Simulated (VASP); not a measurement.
# BaZrO3 (Pm-3m) in VASP: single point with RPBE

Aim: the single point of BaZrO3 with RPBE.

Program: VASP 6.6.1. These are calculated values, not measurements. Logs are shortened: lines on timing, memory, paths and dates and some standing lists are left out, and cuts for length are marked.

### Step 1. The cell of the first run

Symmetry: Pm-3m, No. 221, cubic system. Conventional cell: a = 4.191 Å, b = 4.191 Å, c = 4.191 Å, α = 90.00°, β = 90.00°, γ = 90.00°. Ba (site symmetry m-3m) has 12 O at 2.96 Å and 8 Zr at 3.63 Å within 3.9 Å. Zr (site symmetry m-3m) has 6 O at 2.10 Å within 2.8 Å. O (site symmetry 4/mmm) has 2 Zr at 2.10 Å within 2.8 Å.

### Step 2. Single point, RPBE

INCAR

```
PREC = Accurate ; ENCUT = 600
EDIFF = 1E-6 ; ISMEAR = 0
SIGMA = 0.01 ; LREAL = F
LASPH = T ; NELM = 120
ALGO = Normal ; ISIF = 2
LWAVE = F ; LCHARG = F
GGA = RP ; NBANDS = 28
GGA_COMPAT = F
```

KPOINTS

```
regular mesh
0
Gamma
  4 4 4
```

POSCAR

```
BaZrO3
1.0
    4.1913400000      0.0000000000      0.0000000000
    0.0000000000      4.1913400000      0.0000000000
    0.0000000000      0.0000000000      4.1913400000
Ba Zr O
1 1 3
Direct
    0.0000000000      0.0000000000      0.0000000000
    0.5000000000      0.5000000000      0.5000000000
    0.0000000000      0.5000000000      0.5000000000
    0.5000000000      0.0000000000      0.5000000000
    0.5000000000      0.5000000000      0.0000000000
```

Potentials or basis: VASP PAW PBE potentials, release 64 (Ba_sv, Zr_sv, O).

Command:

```bash
> cat potpaw_PBE.64/Ba_sv/POTCAR potpaw_PBE.64/Zr_sv/POTCAR potpaw_PBE.64/O/POTCAR > POTCAR
> mpirun -np 1 vasp_std > vasp.out
```

OUTCAR:

```text
PREC = Accurate
   ENCUT = 600
   EDIFF = 1E-6
   ISMEAR = 0
   LREAL = F
   LASPH = T
   NELM = 120
   ISIF = 2
   GGA = RP

 ion  position               nearest neighbor table
   1  0.000  0.000  0.000-   3 2.96   4 2.96   5 2.96   3 2.96   4 2.96   3 2.96   5 2.96   3 2.96
                             4 2.96   5 2.96   4 2.96   5 2.96   2 3.63   2 3.63   2 3.63   2 3.63
   2  0.500  0.500  0.500-   3 2.10   4 2.10   5 2.10   5 2.10   4 2.10   3 2.10   1 3.63   1 3.63
                             1 3.63   1 3.63   1 3.63   1 3.63   1 3.63   1 3.63
   3  0.000  0.500  0.500-   2 2.10   2 2.10   1 2.96   1 2.96   1 2.96   1 2.96
   4  0.500  0.000  0.500-   2 2.10   2 2.10   1 2.96   1 2.96   1 2.96   1 2.96
   5  0.500  0.500  0.000-   2 2.10   2 2.10   1 2.96   1 2.96   1 2.96   1 2.96

  LATTYP: Found a simple cubic cell.
 ALAT       =     4.1913400000

  Lattice vectors:

 A1 = (   4.1913400000,   0.0000000000,   0.0000000000)
 A2 = (   0.0000000000,   4.1913400000,   0.0000000000)
 A3 = (   0.0000000000,   0.0000000000,   4.1913400000)

Analysis of symmetry for initial positions (statically):
=====================================================================
 Subroutine PRICEL returns:
 Original cell was already a primitive cell.

 Routine SETGRP: Setting up the symmetry group for a
 simple cubic supercell.

 Subroutine GETGRP returns: Found 48 space group operations
 (whereof 48 operations were pure point group operations)
 out of a pool of 48 trial point group operations.

The static configuration has the point symmetry O_h .

Analysis of symmetry for dynamics (positions and initial velocities):
=====================================================================
 Subroutine PRICEL returns:
 Original cell was already a primitive cell.

 Routine SETGRP: Setting up the symmetry group for a
 simple cubic supercell.

 Subroutine GETGRP returns: Found 48 space group operations
 (whereof 48 operations were pure point group operations)
 out of a pool of 48 trial point group operations.

The dynamic configuration has the point symmetry O_h .

 Subroutine INISYM returns: Found 48 space group operations
 (whereof 48 operations are pure point group operations),
 and found     1 'primitive' translations

----------------------------------------------------------------------------------------

                                     Primitive cell

  volume of cell :      73.6307

  direct lattice vectors                    reciprocal lattice vectors
     4.191340000  0.000000000  0.000000000     0.238587182  0.000000000  0.000000000
     0.000000000  4.191340000  0.000000000     0.000000000  0.238587182  0.000000000
     0.000000000  0.000000000  4.191340000     0.000000000  0.000000000  0.238587182

  length of vectors
     4.191340000  4.191340000  4.191340000     0.238587182  0.238587182  0.238587182

  position of ions in fractional coordinates (direct lattice)
     0.000000000  0.000000000  0.000000000
     0.500000000  0.500000000  0.500000000
     0.000000000  0.500000000  0.500000000
     0.500000000  0.000000000  0.500000000
     0.500000000  0.500000000  0.000000000

  ion indices of the primitive-cell ions
   primitive index   ion index
                 1           1
                 2           2
                 3           3
                 4           4
                 5           5

----------------------------------------------------------------------------------------

 KPOINTS: regular mesh

Automatic generation of k-mesh.
 Grid dimensions read from file:
 generate k-points for:    4    4    4

 Generating k-lattice:

  Cartesian coordinates                     Fractional coordinates (reciprocal lattice)
     0.059646796  0.000000000  0.000000000     0.250000000  0.000000000  0.000000000
     0.000000000  0.059646796  0.000000000     0.000000000  0.250000000  0.000000000
     0.000000000  0.000000000  0.059646796     0.000000000  0.000000000  0.250000000

  Length of vectors
     0.059646796  0.059646796  0.059646796

  Shift w.r.t. Gamma in fractional coordinates (k-lattice)
     0.000000000  0.000000000  0.000000000

 Subroutine IBZKPT returns following result:
 ===========================================

 Found     10 irreducible k-points:

 Following reciprocal coordinates:
            Coordinates               Weight
  0.000000  0.000000  0.000000      1.000000
  0.250000  0.000000  0.000000      6.000000
  0.500000  0.000000  0.000000      3.000000
  0.250000  0.250000  0.000000     12.000000
  0.500000  0.250000  0.000000     12.000000
  0.500000  0.500000  0.000000      3.000000
  0.250000  0.250000  0.250000      8.000000
  0.500000  0.250000  0.250000     12.000000
  0.500000  0.500000  0.250000      6.000000
  0.500000  0.500000  0.500000      1.000000
   k-points           NKPTS =     10   k-points in BZ     NKDIM =     10   number of bands    NBANDS=     28
   number of dos      NEDOS =    301   number of ions     NIONS =      5
   total plane-waves  NPLWV =  46656
   dimension x,y,z NGX =    36 NGY =   36 NGZ =   36
   dimension x,y,z NGXF=    72 NGYF=   72 NGZF=   72
   ions per type =               1   1   3
   NGX,Y,Z   is equivalent  to a cutoff of  14.28, 14.28, 14.28 a.u.
   NGXF,Y,Z  is equivalent  to a cutoff of  28.56, 28.56, 28.56 a.u.
 SYSTEM =  unknown system
   PREC   = accura    normal or accurate (medium, high low for compatibility)
   ISTART =      0    job   : 0-new  1-cont  2-samecut
   ICHARG =      2    charge: 1-file 2-atom 10-const
   ISPIN  =      1    spin polarized calculation?
   LNONCOLLINEAR =      F non collinear calculations
   LSORBIT =      F    spin-orbit coupling
   LASPH  =      T    aspherical Exc in radial PAW
   ENCUT  =  600.0 eV  44.10 Ry    6.64 a.u.   8.37  8.37  8.37*2*pi/ulx,y,z
   NELM   =    120;   NELMIN=  2; NELMDL= -5     # of ELM steps
   EDIFF  = 0.1E-05   stopping-criterion for ELM
   LREAL  =      F    real-space projection
   EDIFFG = 0.1E-04   stopping-criterion for IOM
   NSW    =      0    number of steps for IOM
   IBRION =     -1    ionic relax: 0-MD 1-quasi-New 2-CG
   NFREE  =      0    steps in history (QN), initial steepest desc. (CG)
   ISIF   =      2    stress and relaxation
   ISYM   =      2    0-nonsym 1-usesym 2-fastsym
   POTIM  = 0.5000    time-step for ionic-motion
   TEBEG  =    0.0;   TEEND  =   0.0 temperature during run
   PSTRESS=    0.0 pullay stress
   NELECT =      40.0000    total number of electrons
   NUPDOWN=      -1.0000    fix difference up-down
   EMIN   =  10.00;   EMAX   =-10.00  energy-range for DOS
   EFERMI =   0.00;   METHOD = LEGACY
   ISMEAR =     0;   SIGMA  =   0.01  broadening in eV -4-tet -1-fermi 0-gaus
   EFERMI_NEDOS =   21; number of points for ismear=-14 and -15
   IALGO  =     38    algorithm
   IMIX   =      4    mixing-type and parameters
     AMIX     =   0.40;   BMIX     =  1.00
     AMIX_MAG =   1.60;   BMIX_MAG =  1.00
  volume/ion in A,a.u.               =      14.73        99.38
  Fermi-wavevector in a.u.,A,eV,Ry     =   1.335802  2.524299 24.277770  1.784366
  Thomas-Fermi vector in A             =   2.464478
   LORBIT       =      0    0 simple, 1 ext, 2 COOP (PROOUT), +10 PAW based schemes
   GGA     = RP    functional components
   LHFCALC =     F    Hartree Fock is set to
   AEXX    =    0.0000 exact exchange contribution
   IVDW    =     0    specifies the selected vdW correction
   LEPSILON=     F    determine dielectric tensor
   LRPA    =     F    only Hartree local field effects (RPA)
 non-spin polarized calculation
 Gauss-broadening in eV      SIGMA  =   0.01
  energy-cutoff  :      600.00
  volume of cell :       73.63
 maximum number of plane-waves:      2517
 NGX is ok and might be reduce to    36
   NGX = 17   NGY = 17   NGZ = 17

 number of electron      40.0000010 magnetization

 Free energy of the ion-electron system (eV)
  ---------------------------------------------------
  ext. energy  EPLUGINS =         0.00000000
  ---------------------------------------------------
  free energy    TOTEN  =       -39.62110958 eV

  energy without entropy =      -39.62110958  energy(sigma->0) =      -39.62110958

 E-fermi :   4.0205     XC(G=0): -10.5569

 val. band max:        3.9389074504   @ k =   0.5000   0.5000   0.5000
 cond. band min:       7.1703161623   @ k =   0.0000   0.0000   0.0000
 fundamental gap:      3.2314087118
 Fermi energy:         4.0205381515

 k-point     1 :       0.0000    0.0000    0.0000
  band No.  band energies     occupation
      1     -43.1524      2.00000
      2     -21.4476      2.00000
      3     -21.3037      2.00000
      4     -21.3037      2.00000
      5     -21.3037      2.00000
      6     -12.5231      2.00000
[... 20 lines left out ...]
     27      11.3455      0.00000
     28      11.3455      0.00000

 k-point     2 :       0.2500    0.0000    0.0000
  band No.  band energies     occupation
      1     -43.1507      2.00000
      2     -21.5869      2.00000
      3     -21.3003      2.00000
      4     -21.3003      2.00000
      5     -21.2610      2.00000
      6     -12.5769      2.00000
[... 20 lines left out ...]
     27      11.3462      0.00000
     28      11.8375      0.00000

 k-point     3 :       0.5000    0.0000    0.0000
  band No.  band energies     occupation
      1     -43.1490      2.00000
      2     -21.7084      2.00000
      3     -21.2968      2.00000
      4     -21.2968      2.00000
      5     -21.2293      2.00000
      6     -12.6907      2.00000
[... 20 lines left out ...]
     27      11.3277      0.00000
     28      12.4696      0.00000

 k-point     4 :       0.2500    0.2500    0.0000
  band No.  band energies     occupation
      1     -43.1490      2.00000
      2     -21.5755      2.00000
      3     -21.4287      2.00000
      4     -21.2970      2.00000
      5     -21.2467      2.00000
      6     -12.4664      2.00000
[... 20 lines left out ...]
     27      11.9745      0.00000
     28      12.2576      0.00000

 k-point     5 :       0.5000    0.2500    0.0000
  band No.  band energies     occupation
      1     -43.1474      2.00000
      2     -21.6431      2.00000
      3     -21.4258      2.00000
      4     -21.2937      2.00000
      5     -21.2777      2.00000
      6     -12.4742      2.00000
[... 20 lines left out ...]
     27      12.1447      0.00000
     28      12.4118      0.00000

 k-point     6 :       0.5000    0.5000    0.0000
  band No.  band energies     occupation
      1     -43.1457      2.00000
      2     -21.5476      2.00000
      3     -21.5476      2.00000
      4     -21.3562      2.00000
      5     -21.2906      2.00000
      6     -12.3742      2.00000
[... 20 lines left out ...]
     27      13.1169      0.00000
     28      13.1169      0.00000

 k-point     7 :       0.2500    0.2500    0.2500
  band No.  band energies     occupation
      1     -43.1474      2.00000
      2     -21.5448      2.00000
      3     -21.4246      2.00000
      4     -21.4246      2.00000
      5     -21.2560      2.00000
      6     -12.0880      2.00000
[... 20 lines left out ...]
     27      12.3202      0.00000
     28      12.3202      0.00000

 k-point     8 :       0.5000    0.2500    0.2500
  band No.  band energies     occupation
      1     -43.1457      2.00000
      2     -21.5987      2.00000
      3     -21.4232      2.00000
      4     -21.4205      2.00000
      5     -21.3025      2.00000
      6     -12.0438      2.00000
[... 20 lines left out ...]
     27      11.6142      0.00000
     28      12.7240      0.00000

 k-point     9 :       0.5000    0.5000    0.2500
  band No.  band energies     occupation
      1     -43.1441      2.00000
      2     -21.5429      2.00000
      3     -21.5429      2.00000
      4     -21.4179      2.00000
      5     -21.3387      2.00000
      6     -11.8703      2.00000
[... 20 lines left out ...]
     27      12.0929      0.00000
     28      13.3083      0.00000

 k-point    10 :       0.5000    0.5000    0.5000
  band No.  band energies     occupation
      1     -43.1424      2.00000
      2     -21.5382      2.00000
      3     -21.5382      2.00000
      4     -21.5382      2.00000
      5     -21.3211      2.00000
      6     -11.3219      2.00000
[... 20 lines left out ...]
     27      13.0644      0.00000
     28      13.0644      0.00000

------------------------ aborting loop because EDIFF is reached ----------------------------------------

  FORCE on cell =-STRESS in cart. coord.  units (eV):
  Direction    XX          YY          ZZ          XY          YZ          ZX
  --------------------------------------------------------------------------------------
  -------------------------------------------------------------------------------------
  Total        3.9150368      3.9150368      3.9150368      0.0000000     -0.0000000      0.0000000
  in kB       85.1898302     85.1898302     85.1898302      0.0000000     -0.0000000      0.0000000
  external PRESSURE =      85.1898302 kB  Pullay stress =       0.0000000 kB

 VOLUME and BASIS-vectors are now :
 -----------------------------------------------------------------------------
  energy-cutoff  :      600.00
  volume of cell :       73.63
      direct lattice vectors                 reciprocal lattice vectors
     4.191340000  0.000000000  0.000000000     0.238587182  0.000000000  0.000000000
     0.000000000  4.191340000  0.000000000     0.000000000  0.238587182  0.000000000
     0.000000000  0.000000000  4.191340000     0.000000000  0.000000000  0.238587182

 POSITION                                       TOTAL-FORCE (eV/Angst)
 -----------------------------------------------------------------------------------
      0.00000      0.00000      0.00000         0.000000      0.000000      0.000000
      2.09567      2.09567      2.09567         0.000000      0.000000      0.000000
      0.00000      2.09567      2.09567         0.000000      0.000000      0.000000
      2.09567      0.00000      2.09567         0.000000      0.000000      0.000000
      2.09567      2.09567      0.00000         0.000000      0.000000      0.000000
 -----------------------------------------------------------------------------------
    total drift:                                0.000000      0.000000      0.000000

  FREE ENERGIE OF THE ION-ELECTRON SYSTEM (eV)
  ---------------------------------------------------
  free  energy   TOTEN  =       -39.6211095828 eV

  energy  without entropy=      -39.6211095828  energy(sigma->0) =      -39.62110958
```

Run time: 26 s. Hardware: 1 thread of Intel Xeon 8481C, shared host; peak memory 0.21 GiB.

What came out:

```
Free energy            : -39.6211 eV
Pressure               : 8.5 GPa
Band gap on the k mesh : 3.23 eV (least direct gap 3.46 eV)
```

Levels at points of the mesh, in eV from the valence-band top:
```
           k point  band 17  band 18  band 19  band 20  band 21  band 22  band 23  band 24
(0.00, 0.00, 0.00)    -0.98    -0.22    -0.22    -0.22     3.23     3.23     3.23     4.76
(0.50, 0.00, 0.00)    -1.72    -1.65    -0.45    -0.45     3.67     5.72     5.72     6.51
(0.50, 0.50, 0.00)    -0.93    -0.93    -0.78    -0.08     5.69     5.69     6.49     6.53
(0.50, 0.50, 0.50)    -2.54     0.00     0.00     0.00     6.03     6.03     6.03     7.00
```

Caveat: the cell stands under pressure; the PAW data sets were made with another functional, which shifts forces and pressure a little; spin-orbit coupling is left out, which moves the levels of the heavy elements. A k mesh can miss the band edges.
